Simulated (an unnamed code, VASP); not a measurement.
## CdSe in VASP and in the unnamed code

```
Cd Se
1.0
     4.28255    0.00000    0.00000
    -2.14127    3.70880    0.00000
     0.00000    0.00000    7.12651
Cd Se
2 2
Direct
  0.33333 0.66667 0.00209
  0.66667 0.33333 0.50209
  0.33333 0.66667 0.37391
  0.66667 0.33333 0.87391
```

Change from the starting cell: strained cell.

Alike in both runs: task relaxation of the atoms; functional PBEsol; k mesh 9 × 9 × 4; occupations gaussian, width 0.02 eV; no spin polarisation.

|  | VASP | unnamed code |
| --- | --- | --- |
| version | VASP 6.6.1 | unnamed code |
| potentials or method | VASP PAW PBE potentials, release 64 (Cd, Se) | scalar-relativistic, plane waves, PAW |
| plane-wave cutoff (eV) | 450 | 600 |
| valence electrons in the cell | 36 | 72 |

|  | VASP | unnamed code | unnamed code less VASP |
| --- | --- | --- | --- |
| gap on the k mesh at the Fermi level, each at its own relaxed structure (eV) | 0.49 | 0.49 | 0.000 |

VASP's potentials were made for PBE, not for PBEsol. VASP's potentials hold 36 valence electrons a cell and the unnamed code's 72, so a difference there can come from the potentials and not from the codes. The unnamed code's warnings: stress scf threshold loose.

Cost of the runs:

|  | VASP | unnamed code |
| --- | --- | --- |
| wall time | not given | 7.2 s |
| run on | 1 core | 4 threads |
| processor | Intel Xeon 8259CL | Intel Xeon Platinum 8488C (Sapphire Rapids) |
| launch command | `mpirun -np 1 vasp_std > vasp.out` | `dft run input.yaml --threads 4 --pin off --max-ram 10240MiB --backend cpu --events-out ev --progress --plain --runs-dir out` |

Each time is that of a single run on a shared host, so it is rough. The unnamed code's time covers its whole relaxation, of 2 steps. The unnamed code was a development build. These times show the scale of the cost.
